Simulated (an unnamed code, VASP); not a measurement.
**Cu in VASP and in the unnamed code**

File INCAR:

```
SYSTEM = Cu
PREC = Accurate ; ENCUT = 600
EDIFF = 1E-7 ; ISMEAR = 0
SIGMA = 0.1 ; LREAL = .False.
LASPH = .True. ; NELM = 120
ALGO = Normal ; ISIF = 3
LWAVE = .False. ; LCHARG = .False.
GGA = PS ; IBRION = 2
NSW = 100 ; EDIFFG = -0.005
GGA_COMPAT = .False. ; NELMIN = 4
```

Contents of KPOINTS:

```
regular mesh
0
Gamma
  10 10 10
  0 0 0
```

Contents of POSCAR:

```
Cu
1.0
   -1.4427933200      1.4427933200      1.3760814500
    1.4427933200     -1.4427933200      1.3760814500
    1.4427933200      1.4427933200     -1.3760814500
Cu
1
Direct
    0.0069619972     -0.0955496260     -0.0462522114
```

Input for the unnamed code:

```yaml
crystal:
  lattice:
    - [-1.44279332, 1.44279332, 1.37608145]
    - [1.44279332, -1.44279332, 1.37608145]
    - [1.44279332, 1.44279332, -1.37608145]
  atoms:
    - { symbol: Cu, position: [0.0069619972, -0.095549626, -0.0462522114] }
basis:
  ecutwfc: 420
kpoints:
  mp_grid: { grid: [10, 10, 10] }
hamiltonian:
  xc: pbesol
scf:
  occupations: { method: gaussian, width: 0.1 }
output:
  forces: true
  stress: true
  eigenvalues: true
relax:
  adjacent_minimum: "off"
  f_tol: 0.005
  max_steps: 100
  cell: { stress_tol: 0.05 }
```

Alike in both runs: task relaxation of cell and atoms; functional PBEsol; k mesh 10 × 10 × 10; occupations gaussian, width 0.1 eV; no spin polarisation.

|  | VASP | unnamed code |
| --- | --- | --- |
| version | VASP 6.6.1 | unnamed code |
| potentials or method | VASP PAW PBE potentials, release 64 (Cu) | scalar-relativistic, plane waves, PAW |
| plane-wave cutoff (eV) | 600 | 420 |
| valence electrons in the cell | 11 | 19 |

|  | VASP | unnamed code | unnamed code less VASP |
| --- | --- | --- | --- |
| gap on the k mesh at the Fermi level, each at its own relaxed structure (eV) | none | none | - |
| relaxed volume (Å³/atom) | 11.43 | 11.38 | -0.058 |
| relaxed length of the cell vector where the two differ most in proportion (Å) | 2.464 | 2.460 | -0.0044 |

VASP's potentials were made for PBE, not for PBEsol. A gap of «none» marks a metal or a gap that the smearing closes. VASP's potentials hold 11 valence electrons a cell and the unnamed code's 19, so a difference there can come from the potentials and not from the codes.

How long it took:

|  | VASP | unnamed code |
| --- | --- | --- |
| wall time | not given | 9.9 s |
| run on | 1 core | 1 thread |
| processor | AMD EPYC 7R13 (Zen 3) | Arm Neoverse V1 |
| launch command | `mpirun -np 1 vasp_std > vasp.out` | `dft run input.yaml --threads 1 --pin off --max-ram 2560MiB --backend cpu --events-out ev --progress --plain --runs-dir out` |

Each run was timed once on a shared host, so it is rough. The unnamed code's time covers its whole relaxation, of 7 steps. The unnamed code was a development build.
